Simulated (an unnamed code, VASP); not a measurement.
One calculation of Au, two programs

```
CELL_PARAMETERS angstrom
2.84080 0.00000 0.00000
-1.42040 2.46020 0.00000
0.00000 0.00000 4.78038
ATOMIC_POSITIONS crystal
Au 0.33333 0.66667 0.75000
Au 0.66667 0.33333 0.25000
```

Change from the starting cell: volume scaled by 0.94, ions relaxed.

Alike in both runs: functional PBE; k mesh 18 × 18 × 10; occupations fermi-dirac, width 0.05 eV; no spin polarisation.

The unnamed code relaxed the structure, and its values are those at the end. VASP's run is a single point on that final structure, the one shown.

|  | VASP | unnamed code |
| --- | --- | --- |
| version | VASP 6.6.1 | unnamed code |
| potentials or method | VASP PAW PBE potentials, release 64 (Au) | plane-wave PAW, scalar-relativistic |
| plane-wave cutoff (eV) | 520 | 420 |
| valence electrons in the cell | 22 | 38 |

|  | VASP | unnamed code | unnamed code less VASP |
| --- | --- | --- | --- |
| pressure (GPa) | 12.5 | 12.8 | +0.31 |

With one functional, cell and mesh, what is left measures potentials, basis and numerics. VASP's potentials hold 22 valence electrons a cell and the unnamed code's 38, so a difference there can come from the potentials and not from the codes. The unnamed code's warnings: stress scf threshold loose.

Neither program's run includes spin-orbit coupling.

How long it took:

- unnamed code: 12 s of wall time on 1 thread of an Arm Neoverse V1, started by `dft run input.yaml --threads 1 --pin off --max-ram 3072MiB --backend cpu --events-out ev --progress --plain --runs-dir out`.

Each run was timed once on a host shared with other jobs, which can slow it. The unnamed code's time covers its whole relaxation. The unnamed code was a development build.
